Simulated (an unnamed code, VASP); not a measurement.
One calculation of Li2O, two programs

INCAR

```
SYSTEM = Li2O
  PREC = Accurate
  ENCUT = 750
  EDIFF = 1E-6
  ISMEAR = 0
  SIGMA = 0.05
  LREAL = .FALSE.
  LASPH = .TRUE.
  NELM = 120
  ALGO = Normal
  ISIF = 2
  LWAVE = .FALSE.
  LCHARG = .FALSE.
  GGA = CA
  NBANDS = 13
  GGA_COMPAT = .FALSE.
```

The input KPOINTS:

```
regular mesh
0
G
  10 10 10
  0 0 0
```

POSCAR

```
Li2O
1.0
    0.0000000000      2.3029128018      2.3029128018
    2.3029128018      0.0000000000      2.3029128018
    2.3029128018      2.3029128018      0.0000000000
Li O
2 1
Direct
    0.2604150709      0.2395849291      0.2395849291
    0.7604150709      0.7395849291      0.7395849291
   -0.0090356387      0.0090356387      0.0090356387
```

Input for the unnamed code:

```yaml
crystal:
  lattice:
    - [0.0, 2.3029128018, 2.3029128018]
    - [2.3029128018, 0.0, 2.3029128018]
    - [2.3029128018, 2.3029128018, 0.0]
  atoms:
    - { symbol: Li, position: [0.2604150709, 0.2395849291, 0.2395849291] }
    - { symbol: Li, position: [0.7604150709, 0.7395849291, 0.7395849291] }
    - { symbol: O, position: [-0.0090356387, 0.0090356387, 0.0090356387] }
basis:
  ecutwfc: 520.0
kpoints:
  mp_grid: { grid: [10, 10, 10] }
hamiltonian:
  xc: lda
  pseudopotentials: { kind: paw }
scf:
  occupations: { method: gaussian, width: 0.05 }
output:
  forces: true
  stress: true
  eigenvalues: true
```

Change from the starting cell: mode 4 frozen in at -0.047 Å, equal normal strain along x, y and z +0.0250.

Alike in both runs: task single point; functional LDA; k mesh 10 × 10 × 10; occupations gaussian, width 0.05 eV; no spin polarisation.

|  | VASP | unnamed code |
| --- | --- | --- |
| version | VASP 6.6.1 | unnamed code |
| potentials or method | VASP PAW LDA potentials, release 64 (Li_sv, O), cutoff 750 eV | scalar-relativistic, plane waves, PAW |
| valence electrons in the cell | 12 | 12 |

```csv
,VASP,unnamed code,unnamed code less VASP
gap on the k mesh at the Fermi level (eV),4.79,4.80,+0.008
least direct gap on the mesh (eV),5.29,5.29,-0.004
pressure (GPa),-5.9,-5.6,+0.28
"traceless stress, the component that is largest in VASP (GPa)",-0.19,-0.18,+0.007
rms of the force components (eV/Å),0.174,0.172,-0.0021
```

LDA's correlation is that of Perdew and Zunger in VASP and of Perdew and Wang (1992) in the unnamed code. Atom by atom the forces differ by 0.002 eV/Å (rms over components).

Time and hardware:

- unnamed code: 4.9 s of wall time on 1 thread of an Arm Neoverse N1, started by `dft run input.yaml --threads 1 --pin off --max-ram 2048MiB --backend cpu --events-out ev --progress --plain --runs-dir out`.

Each time is that of a single run on a host shared with other jobs, which can slow it. A time includes anything else that the run computed. The unnamed code was a development build.
